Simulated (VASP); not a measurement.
# Rb (I4/mmm) in VASP: notebook

Rb is run at these levels: PBEsol; tasks: single point.

Everything below comes from runs of VASP 6.6.1. Logs are shortened: lines on timing, memory, paths and dates and some standing lists are left out, and cuts for length are marked.

### 1 The cell of the first run

Symmetry: I4/mmm, No. 139, tetragonal system. Conventional cell: a = 5.148 Å, b = 5.148 Å, c = 7.171 Å, α = 90.00°, β = 90.00°, γ = 90.00°.

### 2 Single point, PBEsol (strain +0.000 along x and y, -0.015 along z)

File INCAR:

```
PREC = Accurate
ENCUT = 520
EDIFF = 1E-7
ISMEAR = 0
SIGMA = 0.15
LREAL = False
LASPH = True
NELM = 100
ALGO = Fast
ISIF = 2
LWAVE = False
LCHARG = False
GGA = PS
NBANDS = 10
```

File KPOINTS:

```
regular mesh
0
Gamma
  12 12 12
```

File POSCAR:

```
Rb
1.0
    0.0000000000      3.6398846700      3.5852864000
    3.6398846700      0.0000000000      3.5852864000
    3.6398846700      3.6398846700      0.0000000000
Rb
1
Direct
    0.0000000000      0.0000000000      0.0000000000
```

Potentials or basis: VASP PAW PBE potentials, release 64 (Rb_sv).

The run is started by

```bash
> cat potpaw_PBE.64/Rb_sv/POTCAR > POTCAR
> mpirun -np 1 vasp_std > vasp.out
```

OUTCAR:

```text
PREC = Accurate
   ENCUT = 520
   EDIFF = 1E-7
   ISMEAR = 0
   LREAL = False
   LASPH = True
   NELM = 100
   ISIF = 2
   GGA = PS

 ion  position               nearest neighbor table
   1  0.000  0.000  0.000-

  LATTYP: Found a body centered tetragonal cell.
 ALAT       =     5.1475742658
 C/A-ratio  =     1.3930003590

  Lattice vectors:

 A1 = (   0.0000000000,  -3.6398846700,  -3.5852864000)
 A2 = (   0.0000000000,   3.6398846700,  -3.5852864000)
 A3 = (   3.6398846700,   0.0000000000,   3.5852864000)

Analysis of symmetry for initial positions (statically):
=====================================================================
 Subroutine PRICEL returns:
 Original cell was already a primitive cell.

 Routine SETGRP: Setting up the symmetry group for a
 body centered tetragonal supercell.

 Subroutine GETGRP returns: Found 16 space group operations
 (whereof 16 operations were pure point group operations)
 out of a pool of 16 trial point group operations.

The static configuration has the point symmetry D_4h.

Analysis of symmetry for dynamics (positions and initial velocities):
=====================================================================
 Subroutine PRICEL returns:
 Original cell was already a primitive cell.

 Routine SETGRP: Setting up the symmetry group for a
 body centered tetragonal supercell.

 Subroutine GETGRP returns: Found 16 space group operations
 (whereof 16 operations were pure point group operations)
 out of a pool of 16 trial point group operations.

The dynamic configuration has the point symmetry D_4h.

 Subroutine INISYM returns: Found 16 space group operations
 (whereof 16 operations are pure point group operations),
 and found     1 'primitive' translations

----------------------------------------------------------------------------------------

                                     Primitive cell

  volume of cell :      95.0012

  direct lattice vectors                    reciprocal lattice vectors
     0.000000000  3.639884670  3.585286400    -0.137366990  0.137366990  0.139458873
     3.639884670  0.000000000  3.585286400     0.137366990 -0.137366990  0.139458873
     3.639884670  3.639884670  0.000000000     0.137366990  0.137366990 -0.139458873

  length of vectors
     5.109113326  5.109113326  5.147574266     0.239140454  0.239140454  0.239140454

  position of ions in fractional coordinates (direct lattice)
     0.000000000  0.000000000  0.000000000

  ion indices of the primitive-cell ions
[... 80 lines left out ...]
   ISIF   =      2    stress and relaxation
   ISYM   =      2    0-nonsym 1-usesym 2-fastsym
   POTIM  = 0.5000    time-step for ionic-motion
   TEBEG  =    0.0;   TEEND  =   0.0 temperature during run
   PSTRESS=    0.0 pullay stress
   NELECT =       9.0000    total number of electrons
   NUPDOWN=      -1.0000    fix difference up-down
   EMIN   =  10.00;   EMAX   =-10.00  energy-range for DOS
   EFERMI =   0.00;   METHOD = LEGACY
   ISMEAR =     0;   SIGMA  =   0.15  broadening in eV -4-tet -1-fermi 0-gaus
   EFERMI_NEDOS =   21; number of points for ismear=-14 and -15
   IALGO  =     68    algorithm
   IMIX   =      4    mixing-type and parameters
     AMIX     =   0.40;   BMIX     =  1.00
     AMIX_MAG =   1.60;   BMIX_MAG =  1.00
  volume/ion in A,a.u.               =      95.00       641.10
  Fermi-wavevector in a.u.,A,eV,Ry     =   0.746299  1.410300  7.577923  0.556962
  Thomas-Fermi vector in A             =   1.842087
   LORBIT       =      0    0 simple, 1 ext, 2 COOP (PROOUT), +10 PAW based schemes
   GGA     = PS    functional components
   LHFCALC =     F    Hartree Fock is set to
   AEXX    =    0.0000 exact exchange contribution
   IVDW    =     0    specifies the selected vdW correction
   LEPSILON=     F    determine dielectric tensor
   LRPA    =     F    only Hartree local field effects (RPA)
 non-spin polarized calculation
 RMM-DIIS sequential band-by-band and
 Gauss-broadening in eV      SIGMA  =   0.15
  energy-cutoff  :      520.00
  volume of cell :       95.00
 maximum number of plane-waves:      2613
 NGX is ok and might be reduce to    40

 number of electron       9.0000000 magnetization

 Free energy of the ion-electron system (eV)
  ---------------------------------------------------
  ext. energy  EPLUGINS =         0.00000000
  ---------------------------------------------------
  free energy    TOTEN  =        -1.02441481 eV

  energy without entropy =       -1.01442589  energy(sigma->0) =       -1.01942035

 E-fermi :  -0.1537     XC(G=0):  -5.4145

 val. band max:       -0.1737893223   @ k =  -0.4167   0.0000   0.0833
 cond. band min:      -0.0891724371   @ k =  -0.1667   0.3333   0.2500
 fundamental gap:      0.0846168853
 Fermi energy:        -0.1537418222

 k-point     1 :       0.0000    0.0000    0.0000
  band No.  band energies     occupation
      1     -29.0221      2.00000
      2     -13.0739      2.00000
      3     -13.0739      2.00000
      4     -13.0737      2.00000
      5      -2.0627      2.00000
      6       3.3990      0.00000
      7       3.3990      0.00000
      8       3.4492      0.00000
      9       4.6624      0.00000
     10       4.7679      0.00000
[... 287 lines left out ...]
 k-point    24 :      -0.4167    0.1667    0.0000
  band No.  band energies     occupation
      1     -29.0187      2.00000
      2     -13.1477      2.00000
      3     -13.0992      2.00000
      4     -13.0893      2.00000
      5       0.1655      0.00261
      6       0.6986      0.00000
      7       2.5315      0.00000
      8       3.3470      0.00000
      9       4.5284      0.00000
     10       5.2396      0.00000

 [... further k-points ...]

------------------------ aborting loop because EDIFF is reached ----------------------------------------

  FORCE on cell =-STRESS in cart. coord.  units (eV):
  Direction    XX          YY          ZZ          XY          YZ          ZX
  --------------------------------------------------------------------------------------
  -------------------------------------------------------------------------------------
  Total       -0.1367373     -0.1367373     -0.1315349      0.0000000      0.0000000      0.0000000
  in kB       -2.3060488     -2.3060488     -2.2183109      0.0000000      0.0000000      0.0000000
  external PRESSURE =      -2.2768028 kB  Pullay stress =       0.0000000 kB

 VOLUME and BASIS-vectors are now :
 -----------------------------------------------------------------------------
  energy-cutoff  :      520.00
  volume of cell :       95.00
      direct lattice vectors                 reciprocal lattice vectors
     0.000000000  3.639884670  3.585286400    -0.137366990  0.137366990  0.139458873
     3.639884670  0.000000000  3.585286400     0.137366990 -0.137366990  0.139458873
     3.639884670  3.639884670  0.000000000     0.137366990  0.137366990 -0.139458873

 POSITION                                       TOTAL-FORCE (eV/Angst)
 -----------------------------------------------------------------------------------
      0.00000      0.00000      0.00000         0.000000      0.000000      0.000000
 -----------------------------------------------------------------------------------
    total drift:                               -0.000000     -0.000000     -0.000000

  FREE ENERGIE OF THE ION-ELECTRON SYSTEM (eV)
  ---------------------------------------------------
  free  energy   TOTEN  =        -1.0244148054 eV

  energy  without entropy=       -1.0144258898  energy(sigma->0) =       -1.01942035
```

OSZICAR:

```text
N       E                     dE             d eps       ncg     rms          rms(c)
DAV:   1     0.449691588897E+02    0.44969E+02   -0.32329E+03  3260   0.651E+02
DAV:   2     0.208892260758E+01   -0.42880E+02   -0.41950E+02  3614   0.125E+02
DAV:   3    -0.887872817479E+00   -0.29768E+01   -0.29676E+01  4202   0.339E+01
DAV:   4    -0.102188768033E+01   -0.13401E+00   -0.13368E+00  4638   0.618E+00
DAV:   5    -0.102399467155E+01   -0.21070E-02   -0.21064E-02  4346   0.730E-01    0.103E+00
RMM:   6    -0.102390390738E+01    0.90764E-04   -0.14863E-03  3781   0.250E-01    0.629E-01
RMM:   7    -0.102433510102E+01   -0.43119E-03   -0.35694E-03  4045   0.367E-01    0.481E-02
RMM:   8    -0.102440979077E+01   -0.74690E-04   -0.19182E-04  4894   0.935E-02    0.745E-03
RMM:   9    -0.102441337559E+01   -0.35848E-05   -0.46742E-05  5378   0.324E-02    0.585E-03
RMM:  10    -0.102441441011E+01   -0.10345E-05   -0.78627E-06  5636   0.144E-02    0.366E-03
RMM:  11    -0.102441462399E+01   -0.21387E-06   -0.31427E-06  5638   0.744E-03    0.132E-03
RMM:  12    -0.102441474841E+01   -0.12442E-06   -0.89270E-07  4936   0.404E-03    0.905E-04
RMM:  13    -0.102441480542E+01   -0.57015E-07   -0.29567E-07  4426   0.259E-03
   1 F= -.10244148E+01 E0= -.10194203E+01  d E =-.998892E-02
```

It took 2.4 min on 1 thread of Intel Xeon Platinum 8488C (Sapphire Rapids), shared host; peak memory 0.33 GiB.

Results:

| Quantity | Value |
| --- | --- |
| Free energy | -1.0244 eV |
| Pressure | -0.2 GPa |
| Band gap on the k mesh | zero (an odd number of electrons rules out a gap without spin polarisation) |

Caveat: the cell differs from its parent crystal (strain +0.000 along x and y, -0.015 along z); the PAW data sets were made with another functional, which shifts forces and pressure a little.

### 3 Single point, PBEsol (strain -0.015 along x and y, +0.030 along z)

INCAR is that of step 2.

File KPOINTS:

```
Automatic mesh
0
Gamma
  12 12 12
```

File POSCAR:

```
Rb
1.0
    0.0000000000      3.5852864000      3.7490812101
    3.5852864000      0.0000000000      3.7490812101
    3.5852864000      3.5852864000      0.0000000000
Rb
1
Direct
    0.0000000000      0.0000000000      0.0000000000
```

Potentials or basis: VASP PAW PBE potentials, release 64 (Rb_sv).

The run is started by

```bash
> cat potpaw_PBE.64/Rb_sv/POTCAR > POTCAR
> mpirun -np 1 vasp_std > vasp.out
```

Run time: 2.7 min. Hardware: 1 thread of Intel Xeon Platinum 8488C (Sapphire Rapids), shared host; peak memory 0.33 GiB.

The run converged. Its results:

| Quantity | Value |
| --- | --- |
| Free energy | -1.0221 eV |
| Pressure | -0.3 GPa |
| Band gap on the k mesh | zero (an odd number of electrons rules out a gap without spin polarisation) |

Levels at points of the mesh, in eV from the Fermi level:
```csv
k point,band 2,band 3,band 4,band 5,band 6,band 7,band 8,band 9
"(0.00, 0.00, 0.00)",-12.93,-12.93,-12.93,-1.89,3.46,3.61,3.61,4.66
"(0.50, 0.00, 0.00)",-13.01,-12.95,-12.94,0.15,0.63,3.23,3.47,5.36
"(0.50, 0.50, 0.00)",-13.00,-12.96,-12.96,0.56,1.17,1.93,4.47,4.47
"(0.50, 0.00, 0.50)",-13.01,-12.97,-12.96,0.71,1.43,1.82,4.19,4.26
```

Caveat: the cell differs from its parent crystal (strain -0.015 along x and y, +0.030 along z); the PAW data sets were made with another functional, which shifts forces and pressure a little.

The gap in the log of VASP goes by the Fermi energy; the results here count the filled bands.